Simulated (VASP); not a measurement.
Runs of VASP 6.6.1 on LiNbO3. The structure is that of space group R3 (No. 146), or close to it. The cells are those of the table. 

| cell | gap on the mesh (eV) | largest force (eV/Å) |
| --- | --- | --- |
| a = 5.190, b = 5.190, c = 10.290 Å, angles 75.4, 75.4, 60.0°, 20 atoms | (a) | 7.61 |
| a = 5.190, b = 5.190, c = 10.770 Å, angles 76.1, 76.1, 60.0°, 20 atoms | 0.10 | 6.32 |
| a = 5.190, b = 5.190, c = 15.634 Å, angles 80.4, 80.4, 60.0°, 20 atoms | none | 3.79 |
| a = 5.190, b = 5.190, c = 14.165 Å, angles 79.4, 79.4, 60.0°, 20 atoms | none | 3.84 |
| a = 5.190, b = 5.190, c = 12.703 Å, angles 78.2, 78.2, 60.0°, 20 atoms | none | 3.95 |

Alike in all rows: task single point; level PBE; potentials or basis VASP PAW PBE potentials, release 64 (Li_sv, Nb_sv, O); no spin polarisation; k mesh 5 × 5 × 3; cutoff (eV) 520; smearing gaussian 0.05 eV.

Q: Fill in the values left out.

A: (a) 1.40.

Caveats: forces of over 1 eV/Å act on the atoms, so gaps and moduli don't describe the material at rest; an odd mesh through Γ misses points on the zone boundary, where band edges can lie (at least some runs).

A k mesh can miss the band edges, and the runs leave out spin-orbit coupling on Nb.

A gap of «none» marks levels without a gap at the run's occupations.

Timing: 5 timed runs behind this (PBE single point; inputs of 20 atoms) needed 5.8 to 16 min of wall time each (median 12 min), on one NVIDIA H100 GPU, with one MPI rank of AMD EPYC 7R13 (Zen 3). Launch command: `mpirun -np 1 vasp_std > vasp.out`. The hosts and some GPUs were shared with other jobs, which can slow a run.
